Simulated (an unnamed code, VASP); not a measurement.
**One calculation of ZnS, two programs**

File POSCAR:

```
ZnS
1.0
    3.8227000000      0.0000000000      0.0000000000
   -1.9113500000      3.3105553110      0.0000000000
    0.0000000000      0.0000000000     12.5200000000
Zn S
4 4
Direct
    0.6666666667      0.3333333333      0.7500000000
    0.3333333333      0.6666666667      0.2500000000
    0.0000000000      0.0000000000      0.5000000000
    0.0000000000      0.0000000000      0.0000000000
    0.6666666667      0.3333333333      0.9375000000
    0.3333333333      0.6666666667      0.4375000000
    0.0000000000      0.0000000000      0.6875000000
    0.0000000000      0.0000000000      0.1875000000
```

INCAR.step1

```
PREC = Accurate
ENCUT = 520
ISMEAR = -1
SIGMA = 0.05
LREAL = False
LASPH = True
NELM = 80
NBANDS = 46
GGA = PE
ALGO = Normal
EDIFF = 1E-4
LWAVE = True
LCHARG = False
```

Contents of INCAR.step2:

```
PREC = Accurate
ENCUT = 520
EDIFF = 1E-6
ISMEAR = -1
SIGMA = 0.05
LREAL = False
LASPH = True
NELM = 80
ALGO = Normal
ISIF = 2
LWAVE = False
LCHARG = True
METAGGA = R2SCAN
LMIXTAU = True
LELF = True
LVHAR = True
NBANDS = 46
ISTART = 1
```

Contents of KPOINTS:

```
regular mesh
0
Gamma
  8 8 3
```

Contents of input.yaml:

```yaml
crystal:
  lattice:
    - [3.8227, 0.0, 0.0]
    - [-1.91135, 3.310555311, 0.0]
    - [0.0, 0.0, 12.52]
  atoms:
    - { symbol: Zn, position: [0.6666666667, 0.3333333333, 0.75] }
    - { symbol: Zn, position: [0.3333333333, 0.6666666667, 0.25] }
    - { symbol: Zn, position: [0.0, 0.0, 0.5] }
    - { symbol: Zn, position: [0.0, 0.0, 0.0] }
    - { symbol: S, position: [0.6666666667, 0.3333333333, 0.9375] }
    - { symbol: S, position: [0.3333333333, 0.6666666667, 0.4375] }
    - { symbol: S, position: [0.0, 0.0, 0.6875] }
    - { symbol: S, position: [0.0, 0.0, 0.1875] }
hamiltonian:
  xc: r2scan
  pseudopotentials: { kind: paw }
kpoints:
  mp_grid: { grid: [8, 8, 3] }
scf:
  occupations: { method: fermi_dirac, width: 0.05 }
output:
  forces: true
  stress: true
  eigenvalues: true
  write_density: true
  write_potential: true
  elf: true
  volumetric_format: npy
```

Alike in both runs: task single point; functional r2SCAN; k mesh 8 × 8 × 3; occupations fermi-dirac, width 0.05 eV; no spin polarisation.

```csv
,VASP,unnamed code
version,VASP 6.6.1,unnamed code
potentials or method,"VASP PAW PBE potentials, release 64 (Zn, S)",unnamed-code PAW
plane-wave cutoff (eV),520,500
valence electrons in the cell,72,72
```

The unnamed code gave:

| Item | Value |
| --- | --- |
| gap on the k mesh at the Fermi level (eV) | 2.69 |
| least direct gap on the mesh (eV) | 2.69 |
| pressure (GPa) | -0.9 |
| traceless stress, the component that is largest in VASP (GPa) | -0.10 |
| rms of the force components (eV/Å) | 0.014 |

Task: What did VASP give for the same quantities?

Result: gap on the k mesh at the Fermi level (eV): 2.70; least direct gap on the mesh (eV): 2.70; pressure (GPa): -0.9; traceless stress, the component that is largest in VASP (GPa): -0.08; rms of the force components (eV/Å): 0.012.

VASP's potentials were made for PBE, not for r2SCAN. Atom by atom the forces differ by 0.006 eV/Å (rms over components).

Noted on the unnamed code's run: odd divisions of the mesh miss points on the zone boundary, where band edges often lie, so the gap on the mesh can be too wide.

Run times:

|  | VASP | unnamed code |
| --- | --- | --- |
| wall time | not given | 16 s |
| run on | 1 core | 2 threads |
| processor | Intel Xeon 6975P-C (Granite Rapids) | Intel Xeon Platinum 8488C (Sapphire Rapids) |
| launch command | `mpirun -np 1 vasp_std > vasp.out` | `dft run input.yaml --threads 2 --pin off --max-ram 5120MiB --backend cpu --events-out ev --progress --plain --runs-dir out` |

Each run was timed once on a shared host, so it is rough. A time includes anything else that the run computed. The unnamed code was a development build.
